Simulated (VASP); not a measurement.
# Tl (P6_3/mmc) in VASP: single point with PBE

Aim: the single point of Tl with PBE.

Program: VASP 6.6.1. These are calculated values, not measurements. Logs are shortened: lines on timing, memory, paths and dates and some standing lists are left out, and cuts for length are marked.

### 1 The cell of the first run

The structure is hexagonal, space group P6_3/mmc (No. 194). Conventional cell: a = 3.612 Å, b = 3.612 Å, c = 5.565 Å, α = 90.00°, β = 90.00°, γ = 120.00°. Tl (site symmetry -6m2) has 12 Tl at 3.48 to 3.61 Å within 4.6 Å.

### 2 Single point, PBE

INCAR reads:

```
  PREC = Accurate
  ENCUT = 500
  EDIFF = 1E-6
  ISMEAR = 0
  SIGMA = 0.1
  LREAL = False
  LASPH = True
  NELM = 120
  ALGO = Normal
  ISIF = 2
  LWAVE = False
  LCHARG = False
  GGA = PE
  NBANDS = 20
  GGA_COMPAT = False
```

KPOINTS reads:

```
regular mesh
0
Gamma
  15 15 8
```

POSCAR reads:

```
Tl
1.0
    3.6124296579      0.0000000000      0.0000000000
   -1.8062148290      3.1284558532      0.0000000000
    0.0000000000      0.0000000000      5.5652678490
Tl
2
Direct
    0.3333333333      0.6666666667      0.7500000000
    0.6666666667      0.3333333333      0.2500000000
```

Potentials or basis: VASP PAW PBE potentials, release 64 (Tl_d).

Started as:

```
$ cat potpaw_PBE.64/Tl_d/POTCAR > POTCAR
$ mpirun -np 1 vasp_std > vasp.out
```

OUTCAR:

```text
PREC = Accurate
   ENCUT = 500
   EDIFF = 1E-6
   ISMEAR = 0
   LREAL = False
   LASPH = True
   NELM = 120
   ISIF = 2
   GGA = PE

 ion  position               nearest neighbor table
   1  0.333  0.667  0.750-   2 3.48   2 3.48   2 3.48   2 3.48   2 3.48   2 3.48
   2  0.667  0.333  0.250-   1 3.48   1 3.48   1 3.48   1 3.48   1 3.48   1 3.48

  LATTYP: Found a hexagonal cell.
 ALAT       =     3.6124296579
 C/A-ratio  =     1.5405885722

  Lattice vectors:

 A1 = (   3.6124296579,   0.0000000000,   0.0000000000)
 A2 = (  -1.8062148290,   3.1284558532,   0.0000000000)
 A3 = (   0.0000000000,   0.0000000000,   5.5652678490)

Analysis of symmetry for initial positions (statically):
=====================================================================
 Subroutine PRICEL returns:
 Original cell was already a primitive cell.

 Routine SETGRP: Setting up the symmetry group for a
 hexagonal supercell.

 Subroutine GETGRP returns: Found 24 space group operations
 (whereof 12 operations were pure point group operations)
 out of a pool of 24 trial point group operations.

The static configuration has the point symmetry D_3d.
 The point group associated with its full space group is D_6h.

Analysis of symmetry for dynamics (positions and initial velocities):
=====================================================================
 Subroutine PRICEL returns:
 Original cell was already a primitive cell.

 Routine SETGRP: Setting up the symmetry group for a
 hexagonal supercell.

 Subroutine GETGRP returns: Found 24 space group operations
 (whereof 12 operations were pure point group operations)
 out of a pool of 24 trial point group operations.

The dynamic configuration has the point symmetry D_3d.
 The point group associated with its full space group is D_6h.

 Subroutine INISYM returns: Found 24 space group operations
 (whereof 12 operations are pure point group operations),
 and found     1 'primitive' translations

----------------------------------------------------------------------------------------

                                     Primitive cell

  volume of cell :      62.8949

  direct lattice vectors                    reciprocal lattice vectors
     3.612429658  0.000000000  0.000000000     0.276821999  0.159823256  0.000000000
    -1.806214829  3.128455853  0.000000000     0.000000000  0.319646512  0.000000000
     0.000000000  0.000000000  5.565267849     0.000000000  0.000000000  0.179685871

  length of vectors
[... 81 lines left out ...]
   NELM   =    120;   NELMIN=  2; NELMDL= -5     # of ELM steps
   EDIFF  = 0.1E-05   stopping-criterion for ELM
   LREAL  =      F    real-space projection
   EDIFFG = 0.1E-04   stopping-criterion for IOM
   NSW    =      0    number of steps for IOM
   IBRION =     -1    ionic relax: 0-MD 1-quasi-New 2-CG
   NFREE  =      0    steps in history (QN), initial steepest desc. (CG)
   ISIF   =      2    stress and relaxation
   ISYM   =      2    0-nonsym 1-usesym 2-fastsym
   POTIM  = 0.5000    time-step for ionic-motion
   TEBEG  =    0.0;   TEEND  =   0.0 temperature during run
   PSTRESS=    0.0 pullay stress
   NELECT =      26.0000    total number of electrons
   NUPDOWN=      -1.0000    fix difference up-down
   EMIN   =  10.00;   EMAX   =-10.00  energy-range for DOS
   EFERMI =   0.00;   METHOD = LEGACY
   ISMEAR =     0;   SIGMA  =   0.10  broadening in eV -4-tet -1-fermi 0-gaus
   EFERMI_NEDOS =   21; number of points for ismear=-14 and -15
   IALGO  =     38    algorithm
   IMIX   =      4    mixing-type and parameters
     AMIX     =   0.40;   BMIX     =  1.00
     AMIX_MAG =   1.60;   BMIX_MAG =  1.00
  volume/ion in A,a.u.               =      31.45       212.22
  Fermi-wavevector in a.u.,A,eV,Ry     =   1.219535  2.304586 20.235463  1.487265
  Thomas-Fermi vector in A             =   2.354783
   LORBIT       =      0    0 simple, 1 ext, 2 COOP (PROOUT), +10 PAW based schemes
   GGA     = PE    functional components
   LHFCALC =     F    Hartree Fock is set to
   AEXX    =    0.0000 exact exchange contribution
   IVDW    =     0    specifies the selected vdW correction
   LEPSILON=     F    determine dielectric tensor
   LRPA    =     F    only Hartree local field effects (RPA)
 non-spin polarized calculation
 Gauss-broadening in eV      SIGMA  =   0.10
  energy-cutoff  :      500.00
  volume of cell :       62.89
 maximum number of plane-waves:      1640
 NGX is ok and might be reduce to    28

 number of electron      26.0000006 magnetization

 Free energy of the ion-electron system (eV)
  ---------------------------------------------------
  ext. energy  EPLUGINS =         0.00000000
  ---------------------------------------------------
  free energy    TOTEN  =        -4.45470476 eV

  energy without entropy =       -4.45121363  energy(sigma->0) =       -4.45295920

 E-fermi :   5.6500     XC(G=0):  -9.7218

 val. band max:        5.5918320247   @ k =   0.2000   0.2000   0.0000
 cond. band min:       5.6617676544   @ k =   0.2667   0.1333   0.0000
 fundamental gap:      0.0699356297
 Fermi energy:         5.6499811530

 k-point     1 :       0.0000    0.0000    0.0000
  band No.  band energies     occupation
      1      -6.0064      2.00000
      2      -5.8315      2.00000
      3      -5.8315      2.00000
      4      -5.8209      2.00000
      5      -5.7860      2.00000
      6      -5.7860      2.00000
[... 541 lines left out ...]
     19      12.8590      0.00000
     20      16.5581      0.00000

 [... further k-points ...]

------------------------ aborting loop because EDIFF is reached ----------------------------------------

  FORCE on cell =-STRESS in cart. coord.  units (eV):
  Direction    XX          YY          ZZ          XY          YZ          ZX
  --------------------------------------------------------------------------------------
  -------------------------------------------------------------------------------------
  Total       -0.0312102     -0.0312102     -0.0275882      0.0000000     -0.0000000      0.0000000
  in kB       -0.7950457     -0.7950457     -0.7027778      0.0000000     -0.0000000      0.0000000
  external PRESSURE =      -0.7642897 kB  Pullay stress =       0.0000000 kB

 VOLUME and BASIS-vectors are now :
 -----------------------------------------------------------------------------
  energy-cutoff  :      500.00
  volume of cell :       62.89
      direct lattice vectors                 reciprocal lattice vectors
     3.612429658  0.000000000  0.000000000     0.276821999  0.159823256  0.000000000
    -1.806214829  3.128455853  0.000000000     0.000000000  0.319646512  0.000000000
     0.000000000  0.000000000  5.565267849     0.000000000  0.000000000  0.179685871

 POSITION                                       TOTAL-FORCE (eV/Angst)
 -----------------------------------------------------------------------------------
     -0.00000      2.08564      4.17395         0.000000      0.000000      0.000000
      1.80621      1.04282      1.39132         0.000000      0.000000      0.000000
 -----------------------------------------------------------------------------------
    total drift:                               -0.000000      0.000000      0.000000

  FREE ENERGIE OF THE ION-ELECTRON SYSTEM (eV)
  ---------------------------------------------------
  free  energy   TOTEN  =        -4.4547047648 eV

  energy  without entropy=       -4.4512136332  energy(sigma->0) =       -4.45295920
```

Wall time 2 min (1 thread of Intel Xeon 8481C, shared host); peak memory 0.26 GiB.

Results:

| Item | Value |
| --- | --- |
| Free energy | -4.4547 eV |
| Pressure | -0.1 GPa |
| Band gap on the k mesh | zero (bands 13 and 14 overlap by 5.44 eV) |

Levels at points of the mesh, in eV from the Fermi level:
```csv
k point,band 9,band 10,band 11,band 12,band 13,band 14,band 15,band 16,band 17,band 18
"(0.00, 0.00, 0.00)",-11.13,-11.13,-9.46,-4.85,-2.38,6.92,6.92,8.91,8.91,9.77
"(0.00, 0.00, 0.50)",-11.21,-11.21,-8.10,-8.10,3.49,3.49,7.88,7.88,7.88,7.88
```

Caveat: spin-orbit coupling is left out, which moves the levels of the heavy elements.

The gap in the log of VASP goes by the Fermi energy; the results here count the filled bands.